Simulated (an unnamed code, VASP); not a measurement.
# Two plane-wave programs on HgOs

```
Hg Os
1.0
     2.87970    0.00000    0.00000
    -1.43985    2.49389    0.00000
     0.00000    0.00000    4.78202
Hg Os
1 1
Direct
  0.66667 0.33333 0.00000
  0.00000 0.00000 0.50000
```

Alike in both runs: functional PBE; k mesh 24 × 24 × 12; occupations gaussian, width 0.1 eV; no spin polarisation.

The unnamed code relaxed the structure, and its values are those at the end. VASP's run is a single point on that final structure, the one shown.

|  | VASP | unnamed code |
| --- | --- | --- |
| version | VASP 6.6.1 | unnamed code |
| potentials or method | VASP PAW PBE potentials, release 64 (Hg, Os) | scalar-relativistic, plane waves, PAW |
| plane-wave cutoff (eV) | 520 | 420 |
| valence electrons in the cell | 20 | 36 |

```tsv
	VASP	unnamed code	unnamed code less VASP
gap on the k mesh at the Fermi level (eV)	none	none	-
pressure (GPa)	1.0	0.0	-1.01
```

A gap of «none» marks a metal or a gap that the smearing closes. VASP's potentials hold 20 valence electrons a cell and the unnamed code's 36, so a difference there can come from the potentials and not from the codes.

Neither program's run includes spin-orbit coupling.

Cost of the runs:

|  | unnamed code | VASP |
| --- | --- | --- |
| wall time | 131 s | not given |
| run on | 1 thread | 1 core |
| processor | Arm Neoverse V2 | Intel Xeon 6975P-C (Granite Rapids) |
| launch command | `dft run input.yaml --threads 1 --pin off --max-ram 2560MiB --backend cpu --events-out ev --progress --plain --runs-dir out` | `mpirun -np 1 vasp_std > vasp.out` |

Each run was timed once on a host shared with other jobs, which can slow it. The unnamed code's time covers its whole relaxation, of 6 steps. The unnamed code was a development build. These times show the scale of the cost.
